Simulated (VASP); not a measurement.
# Ni in VASP: relaxation of the atoms with PBE

Aim: the relaxation of the atoms of Ni with PBE.

Everything below comes from runs of VASP 6.6.1. Logs are shortened: lines on timing, memory, paths and dates and some standing lists are left out, and cuts for length are marked.

## (1) The cell of the first run

The cell holds a slab with vacuum, 13 atoms: a = 4.976 Å, b = 4.976 Å, c = 19.490 Å, α = 90.00°, β = 90.00°, γ = 120.00°.

## (2) Relaxation of the atoms, PBE, collinear spin, ferromagnetic start

INCAR

```
SYSTEM = Ni
PREC = Accurate
ENCUT = 520
EDIFF = 1E-7
ISMEAR = 0
SIGMA = 0.1
LREAL = .FALSE.
LASPH = .TRUE.
NELM = 150
ALGO = Normal
ISIF = 2
LWAVE = .FALSE.
LCHARG = .FALSE.
ISPIN = 2
MAGMOM = 0.83 0.83 0.83 0.83 0.89 0.89 0.89 0.89 0.83 0.83 0.83 0.83 2
LORBIT = 11
LMAXMIX = 4
LDIPOL = .TRUE.
IDIPOL = 3
DIPOL = 0.5 0.5 0.322
GGA = PE
IBRION = 2
NSW = 36
EDIFFG = -0.025
KPAR = 8
```

KPOINTS

```
regular mesh
0
G
  6 6 1
  0 0 0
```

POSCAR

```
Ni
1.0
    4.9764658027      0.0000000000      0.0000000000
   -2.4882329014      4.3097458062      0.0000000000
    0.0000000000      0.0000000000     19.4896931242
Ni
13
Selective dynamics
Direct
    0.3333333333      0.1666666667      0.2052366846  F F F
    0.3333333333      0.6666666667      0.2052366846  F F F
    0.8333333333      0.1666666667      0.2052366846  F F F
    0.8333333333      0.6666666667      0.2052366846  F F F
    0.1666666667      0.3333333333      0.3075879373  F F F
    0.1666666667      0.8333333333      0.3075879373  F F F
    0.6666666667      0.3333333333      0.3075879373  F F F
    0.6666666667      0.8333333333      0.3075879373  F F F
    0.0000000000      0.0000000000      0.4099445319  F F F
    0.0000000000      0.5000000000      0.4099445319  F F F
    0.5000000000      0.0000000000      0.4099445319  F F F
    0.5000000000      0.5000000000      0.4099445319  F F F
    0.1666666667      0.3333333333      0.4941911749  F F T
```

Potentials or basis: VASP PAW PBE potentials, release 64 (Ni).

Run with:

```console
$ cat potpaw_PBE.64/Ni/POTCAR > POTCAR
$ mpirun -np 8 vasp_std > vasp.out
```

OUTCAR:

```text
SYSTEM = Ni
   PREC = Accurate
   ENCUT = 520
   EDIFF = 1E-7
   ISMEAR = 0
   LREAL = .FALSE.
   LASPH = .TRUE.
   NELM = 150
   ISIF = 2
   ISPIN = 2
   LORBIT = 11
   GGA = PE
   IBRION = 2
   NSW = 36
   EDIFFG = -0.025

 ion  position               nearest neighbor table
   1  0.333  0.167  0.205-   5 2.46   7 2.46   6 2.46   4 2.49   4 2.49   3 2.49   3 2.49   2 2.49
                             2 2.49
   2  0.333  0.667  0.205-   6 2.46   8 2.46   5 2.46   3 2.49   3 2.49   4 2.49   4 2.49   1 2.49
                             1 2.49
   3  0.833  0.167  0.205-   7 2.46   5 2.46   8 2.46   2 2.49   2 2.49   1 2.49   1 2.49   4 2.49
                             4 2.49
   4  0.833  0.667  0.205-   8 2.46   6 2.46   7 2.46   1 2.49   1 2.49   2 2.49   2 2.49   3 2.49
                             3 2.49
   5  0.167  0.333  0.308-   1 2.46   3 2.46   2 2.46  12 2.46   9 2.46  10 2.46   8 2.49   8 2.49
                             7 2.49   7 2.49   6 2.49   6 2.49
   6  0.167  0.833  0.308-   2 2.46   4 2.46   1 2.46  11 2.46  10 2.46   9 2.46   7 2.49   7 2.49
                             8 2.49   8 2.49   5 2.49   5 2.49
   7  0.667  0.333  0.308-   3 2.46   1 2.46   4 2.46  10 2.46  11 2.46  12 2.46   6 2.49   6 2.49
                             5 2.49   5 2.49   8 2.49   8 2.49
   8  0.667  0.833  0.308-   4 2.46   2 2.46   3 2.46   9 2.46  12 2.46  11 2.46   5 2.49   5 2.49
                             6 2.49   6 2.49   7 2.49   7 2.49
   9  0.000  0.000  0.410-  13 2.18   8 2.46   5 2.46   6 2.46  12 2.49  12 2.49  11 2.49  11 2.49
                            10 2.49  10 2.49
  10  0.000  0.500  0.410-  13 2.18   7 2.46   6 2.46   5 2.46  11 2.49  11 2.49  12 2.49  12 2.49
                             9 2.49   9 2.49
  11  0.500  0.000  0.410-   6 2.46   7 2.46   8 2.46  10 2.49  10 2.49   9 2.49   9 2.49  12 2.49
                            12 2.49
  12  0.500  0.500  0.410-  13 2.18   5 2.46   8 2.46   7 2.46   9 2.49   9 2.49  10 2.49  10 2.49
                            11 2.49  11 2.49
  13  0.167  0.333  0.494-  12 2.18   9 2.18  10 2.18

  LATTYP: Found a hexagonal cell.
 ALAT       =     4.9764658027
 C/A-ratio  =     3.9163723608

  Lattice vectors:

 A1 = (   4.9764658027,   0.0000000000,   0.0000000000)
 A2 = (  -2.4882329014,   4.3097458062,   0.0000000000)
 A3 = (   0.0000000000,   0.0000000000,  19.4896931242)

Analysis of symmetry for initial positions (statically):
=====================================================================
 Subroutine PRICEL returns:
 Original cell was already a primitive cell.

 Routine SETGRP: Setting up the symmetry group for a
 hexagonal supercell.

 Subroutine GETGRP returns: Found  6 space group operations
 (whereof  2 operations were pure point group operations)
 out of a pool of 24 trial point group operations.

The static configuration has the point symmetry C_1h.
 The point group associated with its full space group is C_3v.

Analysis of symmetry for dynamics (positions and initial velocities):
=====================================================================
 Subroutine PRICEL returns:
 Original cell was already a primitive cell.

 Routine SETGRP: Setting up the symmetry group for a
 hexagonal supercell.

 Subroutine GETGRP returns: Found  6 space group operations
 (whereof  2 operations were pure point group operations)
 out of a pool of 24 trial point group operations.

The dynamic configuration has the point symmetry C_1h.
 The point group associated with its full space group is C_3v.

Analysis of constrained symmetry for selective dynamics:
=====================================================================
 Subroutine PRICEL returns:
 Original cell was already a primitive cell.

 Routine SETGRP: Setting up the symmetry group for a
 hexagonal supercell.

 Subroutine GETGRP returns: Found  6 space group operations
 (whereof  2 operations were pure point group operations)
 out of a pool of 24 trial point group operations.

The constrained configuration has the point symmetry C_1h.
 The point group associated with its full space group is C_3v.

Analysis of structural, dynamic, and magnetic symmetry:
=====================================================================
[... 120 lines left out ...]
   NFREE  =      1    steps in history (QN), initial steepest desc. (CG)
   ISIF   =      2    stress and relaxation
   ISYM   =      2    0-nonsym 1-usesym 2-fastsym
   POTIM  = 0.5000    time-step for ionic-motion
   TEBEG  =    0.0;   TEEND  =   0.0 temperature during run
   PSTRESS=    0.0 pullay stress
   NELECT =     130.0000    total number of electrons
   NUPDOWN=      -1.0000    fix difference up-down
   EMIN   =  10.00;   EMAX   =-10.00  energy-range for DOS
   EFERMI =   0.00;   METHOD = LEGACY
   ISMEAR =     0;   SIGMA  =   0.10  broadening in eV -4-tet -1-fermi 0-gaus
   EFERMI_NEDOS =   21; number of points for ismear=-14 and -15
   IALGO  =     38    algorithm
   IMIX   =      4    mixing-type and parameters
     AMIX     =   0.40;   BMIX     =  1.00
     AMIX_MAG =   1.60;   BMIX_MAG =  1.00
  volume/ion in A,a.u.               =      32.15       216.99
  Fermi-wavevector in a.u.,A,eV,Ry     =   1.109166  2.096021 16.738570  1.230250
  Thomas-Fermi vector in A             =   2.245703
   LORBIT       =     11    0 simple, 1 ext, 2 COOP (PROOUT), +10 PAW based schemes
   GGA     = PE    functional components
   LHFCALC =     F    Hartree Fock is set to
   AEXX    =    0.0000 exact exchange contribution
   IVDW    =     0    specifies the selected vdW correction
   LEPSILON=     F    determine dielectric tensor
   LRPA    =     F    only Hartree local field effects (RPA)
 conjugate gradient relaxation of ions
 spin polarized calculation
 Gauss-broadening in eV      SIGMA  =   0.10
  energy-cutoff  :      520.00
  volume of cell :      418.00
 maximum number of plane-waves:     11293
 NGX is ok and might be reduce to    40

 dipolmoment           0.000000      0.000000      0.077521 electrons x Angstroem

--------------------------------------- Ionic step        1  -------------------------------------------

 number of electron     129.9999991 magnetization      10.0284811

 number of electron     129.9999990 magnetization       9.4059748

 Free energy of the ion-electron system (eV)
  ---------------------------------------------------
  ext. energy  EPLUGINS =         0.00000000
  ---------------------------------------------------
  free energy    TOTEN  =       -64.67492124 eV

  energy without entropy =      -64.54918434  energy(sigma->0) =      -64.61205279

------------------------ aborting loop because EDIFF is reached ----------------------------------------

  FORCE on cell =-STRESS in cart. coord.  units (eV):
  Direction    XX          YY          ZZ          XY          YZ          ZX
  --------------------------------------------------------------------------------------
  -------------------------------------------------------------------------------------
  Total       -2.8868026     -2.8868026      4.8114769      0.0000000      0.0000000      0.0000000
  in kB      -11.0649637    -11.0649637     18.4421397      0.0000000      0.0000000      0.0000000
  external PRESSURE =      -1.2292625 kB  Pullay stress =       0.0000000 kB
[... 81 lines left out ...]
--------------------------------------- Ionic step        3  -------------------------------------------

 number of electron     129.9999988 magnetization       9.4153604

 dipolmoment           0.000000      0.000000     -0.154883 electrons x Angstroem

 Free energy of the ion-electron system (eV)
  ---------------------------------------------------
  ext. energy  EPLUGINS =         0.00000000
  ---------------------------------------------------
  free energy    TOTEN  =       -64.82339750 eV

  energy without entropy =      -64.70642871  energy(sigma->0) =      -64.76491310

 E-fermi :   0.2866     XC(G=0):  -5.5638

 val. band max:        0.2825429124   @ k =   0.3333   0.3333   0.0000
 cond. band min:       0.2947093325   @ k =   0.0000   0.0000   0.0000
 fundamental gap:      0.0121664201
 Fermi energy:         0.2865992598

 spin component 1

 k-point     1 :       0.0000    0.0000    0.0000
  band No.  band energies     occupation
      1      -8.0770      1.00000
      2      -6.1574      1.00000
      3      -4.7435      1.00000
      4      -4.2907      1.00000
      5      -4.2907      1.00000
      6      -4.2616      1.00000
[... 549 lines left out ...]
     76       4.0806      0.00000
     77       4.1088      0.00000
 Fermi energy:         0.2865992598

 spin component 2

 k-point     1 :       0.0000    0.0000    0.0000
  band No.  band energies     occupation
      1      -8.0958      1.00000
      2      -6.1392      1.00000
      3      -4.4403      1.00000
      4      -3.8378      1.00000
      5      -3.8378      1.00000
      6      -3.8324      1.00000
[... 549 lines left out ...]
     76       4.2856      0.00000
     77       4.3306      0.00000
 [bands above 77 left out]

------------------------ aborting loop because EDIFF is reached ----------------------------------------

 vacuum level on the upper side and lower side of the slab       (xc-potential included)        -0.774         0.532

  FORCE on cell =-STRESS in cart. coord.  units (eV):
  Direction    XX          YY          ZZ          XY          YZ          ZX
  --------------------------------------------------------------------------------------
  -------------------------------------------------------------------------------------
  Total       -4.2611526     -4.2611526      1.1027498      0.0000000      0.0000000      0.0000000
  in kB      -16.3327755    -16.3327755      4.2267823      0.0000000      0.0000000      0.0000000
  external PRESSURE =      -9.4795896 kB  Pullay stress =       0.0000000 kB
[... 28 lines left out ...]
  FREE ENERGIE OF THE ION-ELECTRON SYSTEM (eV)
  ---------------------------------------------------
  free  energy   TOTEN  =       -64.8233975006 eV

  energy  without entropy=      -64.7064287088  energy(sigma->0) =      -64.76491310

 reached required accuracy - stopping structural energy minimisation

 vacuum level on the upper side and lower side of the slab         3.864         5.203

 total charge

# of ion       s       p       d       tot
------------------------------------------
    1        0.493   0.389   8.306   9.188
    2        0.493   0.389   8.306   9.188
    3        0.493   0.389   8.306   9.188
    4        0.493   0.389   8.305   9.187
    5        0.500   0.510   8.311   9.321
    6        0.500   0.511   8.317   9.328
    7        0.500   0.511   8.317   9.328
    8        0.500   0.511   8.317   9.328
    9        0.508   0.459   8.306   9.272
   10        0.508   0.459   8.306   9.272
   11        0.476   0.391   8.309   9.176
   12        0.508   0.459   8.306   9.272
   13        0.473   0.164   8.403   9.040
--------------------------------------------------
tot          6.444   5.530 108.115 120.089

 magnetization (x)

# of ion       s       p       d       tot
------------------------------------------
    1       -0.005  -0.022   0.740   0.714
    2       -0.005  -0.022   0.740   0.714
    3       -0.005  -0.022   0.740   0.714
    4       -0.003  -0.021   0.747   0.723
    5       -0.005  -0.025   0.809   0.778
    6       -0.005  -0.023   0.758   0.731
    7       -0.005  -0.023   0.758   0.731
    8       -0.005  -0.023   0.758   0.731
    9       -0.007  -0.024   0.735   0.704
   10       -0.007  -0.024   0.735   0.704
   11       -0.001  -0.017   0.753   0.735
   12       -0.007  -0.024   0.735   0.704
   13       -0.001   0.000   0.841   0.840
--------------------------------------------------
tot         -0.062  -0.268   9.851   9.521
```

Wall time 10 min (8 MPI ranks of AMD EPYC 9R45 (Zen 5), shared host); peak memory 0.93 GiB.

What came out:

* Free energy: -64.8234 eV
* Energy gained by relaxing: 11.4 meV/atom
* Ionic steps: 3
* Net moment: 9.42 μB per cell
* Site moments: Ni +0.71, +0.72, +0.78, +0.73, +0.70, +0.84 (each value once) μB
* Valence electrons inside the program's atomic spheres: Ni 9.19, 9.32, 9.33, 9.27, 9.18, 9.04 (each value once)

The path:
| step | energy change (eV) | largest force on free atoms (eV/Å) | pressure (GPa) |
| --- | --- | --- | --- |
| 1 | 0.0000 | 2.0450 | -0.12 |
| 2 | -0.1301 | 0.6552 | -0.68 |
| 3 | -0.1485 | 0.0141 | -0.95 |

Final structure:
```
CELL_PARAMETERS angstrom
4.97647 0.00000 0.00000
-2.48823 4.30975 0.00000
0.00000 0.00000 19.48969
ATOMIC_POSITIONS crystal
Ni 0.33333 0.16667 0.20524
Ni 0.33333 0.66667 0.20524
Ni 0.83333 0.16667 0.20524
Ni 0.83333 0.66667 0.20524
Ni 0.16667 0.33333 0.30759
Ni 0.16667 0.83333 0.30759
Ni 0.66667 0.33333 0.30759
Ni 0.66667 0.83333 0.30759
Ni 0.00000 0.00000 0.40994
Ni 0.00000 0.50000 0.40994
Ni 0.50000 0.00000 0.40994
Ni 0.50000 0.50000 0.40994
Ni 0.16667 0.33333 0.50229
```
